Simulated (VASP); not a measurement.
MgCd2SO2:

```
Mg Cd S O
1.0
     4.23818    0.00000    0.00000
    -2.11909    3.67037    0.00000
     0.00000    0.00000    6.70440
Mg Cd S O
1 2 1 2
Direct
  0.00000 0.00000 0.00000
  0.33333 0.66667 0.74617
  0.66667 0.33333 0.25383
  0.00000 0.00000 0.50000
  0.00000 0.00000 0.71289
  0.00000 0.00000 0.28711
```

The cell was generated, and may not be a known phase.

| Quantity | Value |
| --- | --- |
| Program | VASP 6.6.1 |
| Task | relaxation of cell and atoms |
| Functional | PBE |
| Potentials or basis | VASP PAW PBE potentials, release 64 (Mg, Cd, S, O) |
| Cutoff | 600 eV |
| k mesh | 6 × 6 × 4 |
| Occupations | gaussian, width 0.1 eV |
| Spin | no spin polarisation |

At the start: pressure 25.7 GPa; volume 17.38 Å³/atom.

Problem. Where does the relaxation end?

Solution. Over 31 steps the energy falls by 1299.3 meV/atom and the volume is 17.78 Å³/atom (+2.3 %); space group P-3m1 (No. 164, to 0.1 Å) before and after.

The path:
```
step  energy change (eV)  largest force (eV/Å)  pressure (GPa)  volume (Å³)
   1              0.0000               10.5838           25.73       104.29
   2             -4.4856                1.1603           -6.68       150.26
   3             -5.2989                0.7439           -3.32       130.27
   4             -5.3005                0.7476           -3.15       129.72
   5             -5.6608                0.7156           -2.46       123.36
   6             -5.9295                0.7564            0.10       114.82
   7             -5.9514                0.8360            2.04       110.97
   8             -6.1058                0.8897            0.39       113.26
   9             -6.5566                1.7998           -4.64       120.06
  10             -6.0020                1.6252          -12.41       133.30
  11             -6.7587                2.0020           -6.34       122.49
  12             -6.7840                2.0765           -7.35       123.98
  13             -6.8070                2.0797           -7.48       124.08
  14             -6.8666                2.0571           -7.90       124.37
  15             -6.9223                1.8587           -8.68       124.92
  16             -7.0064                1.7988           -8.23       123.84
  17             -7.2272                1.5849           -6.67       120.65
  18             -7.5006                0.8813           -2.69       114.42
  19             -7.0286                2.2344           10.26       102.62
  20             -7.5300                0.8178           -1.08       112.37
  21             -7.5324                0.8841           -0.43       111.60
  22             -7.5609                0.8533           -0.39       111.23
  23             -7.6361                0.7568           -0.25       110.11
  24             -7.7332                0.6017            0.09       107.85
  25             -7.7110                0.5459            1.26       103.23
  26             -7.7605                0.4855            0.50       105.89
  27             -7.7804                0.3132            0.11       106.31
  28             -7.7937                0.0970           -0.44       107.00
  29             -7.7938                0.1187           -0.49       107.08
  30             -7.7941                0.0668            0.50       106.37
  31             -7.7956                0.0234            0.00       106.71
```

Final structure:
```
CELL_PARAMETERS angstrom
3.59404 0.00000 0.00000
-1.79702 3.11253 0.00000
0.00000 0.00000 9.53899
ATOMIC_POSITIONS crystal
Mg 0.00000 0.00000 0.00000
Cd 0.33333 0.66667 0.68596
Cd 0.66667 0.33333 0.31404
S 0.00000 0.00000 0.50000
O 0.00000 0.00000 0.80748
O 0.00000 0.00000 0.19252
```

Caveat: a cell axis changed by over 15 % at a fixed basis, so the end point is rough.

Time and hardware: the PBE cell relaxation behind this (6 atoms in its input) took 58 min of wall time on one MPI rank of Intel Xeon 8259CL. Launch command: `mpirun -np 1 vasp_std > vasp.out`. The host was shared with other jobs.
